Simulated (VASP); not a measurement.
Set up this calculation in VASP 6.6.1, as the native input.

- Task: relaxation of cell and atoms
- Functional: PBE
- Potentials or basis: VASP PAW PBE potentials, release 64 (Pt, I, Cl)
- Cutoff: 500 eV
- k mesh: 3 × 3 × 3
- Occupations: gaussian, width 0.15 eV
- Spin: no spin polarisation
- Dipole correction: no
- Further INCAR settings: ALGO = Normal; EDIFF = 1e-07; IBRION = 2; EDIFFG = -0.08; NSW = 36; ISIF = 3

The structure of PtICl lies in POSCAR:

```
PtICl
1.0
    4.5290835700      0.0000000000      0.0000000000
    0.0126151700      5.1023032000      0.0000000000
    1.1767308500      2.3498598900      4.5317040800
Pt I Cl
1 1 1
Direct
    0.0000000000      0.5000000000      0.5000000000
    0.5000000000      0.5000000000      0.5000000000
    0.5000000000      0.0000000000      0.5000000000
```

The cell was generated, and may not be a known phase.

One way to write it, as run:

INCAR

```
ALGO = Normal ; EDIFF = 1E-7
EDIFFG = -0.08 ; ENCUT = 500
GGA = PE ; GGA_COMPAT = False
IBRION = 2 ; ISIF = 3
ISMEAR = 0 ; LASPH = True
LCHARG = False ; LREAL = False
LWAVE = False ; NELM = 120
NELMIN = 4 ; NSW = 36
PREC = Accurate ; SIGMA = 0.15
```

KPOINTS

```
k-points
0
Gamma
  3 3 3
```

Potentials or basis: VASP PAW PBE potentials, release 64 (Pt, I, Cl).

The run is started by

```console
$ cat potpaw_PBE.64/Pt/POTCAR potpaw_PBE.64/I/POTCAR potpaw_PBE.64/Cl/POTCAR > POTCAR
$ mpirun -np 1 vasp_std > vasp.out
```

It gave:

The relaxed volume is 42.45 Å³/atom. The relaxed cell is a = 4.966 Å, b = 5.670 Å, c = 5.379 Å, α = 60.95°, β = 76.11°, γ = 89.86° and the space group after relaxing (to 0.1 Å) is P-1 (No. 2). The energy gained by relaxing is 400.5 meV/atom. The ionic steps are 7. The pressure after relaxing is 0.0 GPa and the band gap on the k mesh is zero (bands 12 and 13 overlap by 0.20 eV).

Caveat: the k points lie up to 0.45 Å⁻¹ apart in the final cell; the volume moved by over 15 % at a fixed basis, so the end points are rough; spin-orbit coupling is left out, which moves the levels of the heavy elements.

It took 4.2 min on 1 thread of Intel Xeon 8481C, with other jobs on the host, peak memory 0.25 GiB.
